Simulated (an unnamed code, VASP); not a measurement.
## Two plane-wave programs on SbPt

```
CELL_PARAMETERS angstrom
0.00000 3.00152 3.00152
3.00152 0.00000 3.00152
3.00152 3.00152 0.00000
ATOMIC_POSITIONS crystal
Sb 0.00000 0.00000 0.00000
Pt 0.75000 0.75000 0.75000
```

Alike in both runs: functional PBE; k mesh 6 × 6 × 6; occupations gaussian, width 0.1 eV; no spin polarisation.

The unnamed code relaxed the structure, and its values are those at the end. VASP's run is a single point on that final structure, the one shown.

|  | VASP | unnamed code |
| --- | --- | --- |
| version | VASP 6.6.1 | unnamed code |
| potentials or method | VASP PAW PBE potentials, release 64 (Sb, Pt), cutoff 520 eV | scalar-relativistic, plane waves, PAW |
| valence electrons in the cell | 15 | 33 |

VASP gave:

* gap on the k mesh at the Fermi level (eV): none
* pressure (GPa): -0.1

Problem. What did the unnamed code give for the same quantities?

Solution. gap on the k mesh at the Fermi level (eV): none; pressure (GPa): 0.2.

A gap of «none» marks a metal or a gap that the smearing closes. With one functional, cell and mesh, what is left measures potentials, basis and numerics. VASP's potentials hold 15 valence electrons a cell and the unnamed code's 33, so a difference there can come from the potentials and not from the codes.

Spin-orbit coupling is off throughout.

Run times:

- unnamed code: 8.2 s of wall time on 1 thread of an Intel Xeon 6975P-C (Granite Rapids), started by `dft run input.yaml --threads 1 --pin off --max-ram 2560MiB --backend cpu --events-out ev --progress --plain --runs-dir out`.

Each time is that of a single run on a shared host, so it is rough. The unnamed code's time covers its whole relaxation, of 6 steps. The unnamed code was a development build.
